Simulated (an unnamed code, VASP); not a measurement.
**Mg3CdS4: VASP beside the unnamed code**

Contents of INCAR:

```
PREC = Accurate
ENCUT = 600
EDIFF = 1E-7
ISMEAR = 0
SIGMA = 0.1
LREAL = False
LASPH = True
NELM = 60
ALGO = Normal
ISIF = 3
LWAVE = False
LCHARG = False
GGA = PE
IBRION = 2
NSW = 80
EDIFFG = -0.025
```

Contents of KPOINTS:

```
regular mesh
0
Gamma
  4 4 4
```

Contents of POSCAR:

```
Mg3CdS4
1.0
    5.4104477070     -0.0895830090      0.0251551431
   -0.0895830090      5.2342194651      0.0156789903
   -2.6352296142     -2.5566095743      5.3111832208
Mg Cd S
3 1 4
Direct
    0.9618766739      1.0090324983      1.0053971312
    0.2472139218      0.7100751307      0.4975261075
    0.7756741070      0.2551086205      0.5159344315
    0.5421674934      0.5257416540      0.0284915842
    0.7277947067      0.7337906490      0.4892464345
    0.2461891935      0.2294167899      0.4585342384
   -0.0518923455      0.5268708312     -0.0153993142
    0.5509762490      0.0099638264      0.0202693870
```

Input for the unnamed code:

```yaml
crystal:
  lattice:
    - [5.410447707, -0.089583009, 0.0251551431]
    - [-0.089583009, 5.2342194651, 0.0156789903]
    - [-2.6352296142, -2.5566095743, 5.3111832208]
  atoms:
    - { symbol: Mg, position: [0.9618766739, 1.0090324983, 1.0053971312] }
    - { symbol: Mg, position: [0.2472139218, 0.7100751307, 0.4975261075] }
    - { symbol: Mg, position: [0.775674107, 0.2551086205, 0.5159344315] }
    - { symbol: Cd, position: [0.5421674934, 0.525741654, 0.0284915842] }
    - { symbol: S, position: [0.7277947067, 0.733790649, 0.4892464345] }
    - { symbol: S, position: [0.2461891935, 0.2294167899, 0.4585342384] }
    - { symbol: S, position: [-0.0518923455, 0.5268708312, -0.0153993142] }
    - { symbol: S, position: [0.550976249, 0.0099638264, 0.020269387] }
basis:
  ecutwfc: 420
kpoints:
  mp_grid: { grid: [4, 4, 4] }
hamiltonian:
  xc: pbe
scf:
  occupations: { method: gaussian, width: 0.1 }
  lower_state_search: "off"
output:
  forces: true
  stress: true
  eigenvalues: true
relax:
  adjacent_minimum: "off"
  f_tol: 0.025
  max_steps: 60
  cell: { stress_tol: 0.25 }
```

Change from the starting cell: cell x1, atoms moved at random (sigma 0.15 Å) and cell strained at random (1.5 %), then relaxed without symmetry.

Alike in both runs: task relaxation of cell and atoms; functional PBE; k mesh 4 × 4 × 4; occupations gaussian, width 0.1 eV; no spin polarisation.

|  | VASP | unnamed code |
| --- | --- | --- |
| version | VASP 6.6.1 | unnamed code |
| potentials or method | VASP PAW PBE potentials, release 64 (Mg, Cd, S) | scalar-relativistic, plane waves, PAW |
| plane-wave cutoff (eV) | 600 | 420 |
| valence electrons in the cell | 42 | 74 |

VASP gave:

```
gap on the k mesh at the Fermi level, each at its own relaxed structure (eV)  : 0.94
relaxed volume (Å³/atom)                                                      : 18.69
relaxed length of the cell vector where the two differ most in proportion (Å) : 5.303
```

Task: Estimate the unnamed code's values.

Result: gap on the k mesh at the Fermi level, each at its own relaxed structure (eV): 0.95; relaxed volume (Å³/atom): 18.71; relaxed length of the cell vector where the two differ most in proportion (Å): 5.306.

VASP's potentials hold 42 valence electrons a cell and the unnamed code's 74, so a difference there can come from the potentials and not from the codes.

Run times:

|  | VASP | unnamed code |
| --- | --- | --- |
| wall time | not given | 56 s |
| run on | 1 core | 1 thread |
| processor | Intel Xeon Platinum 8488C (Sapphire Rapids) | Intel Xeon 6975P-C (Granite Rapids) |
| launch command | `mpirun -np 1 vasp_std > vasp.out` | `dft run input.yaml --threads 1 --pin off --max-ram 2560MiB --backend cpu --events-out ev --progress --plain --runs-dir out` |

Each run was timed once on a shared host, so it is rough. The unnamed code's time covers its whole relaxation, of 6 steps. The unnamed code was a development build.
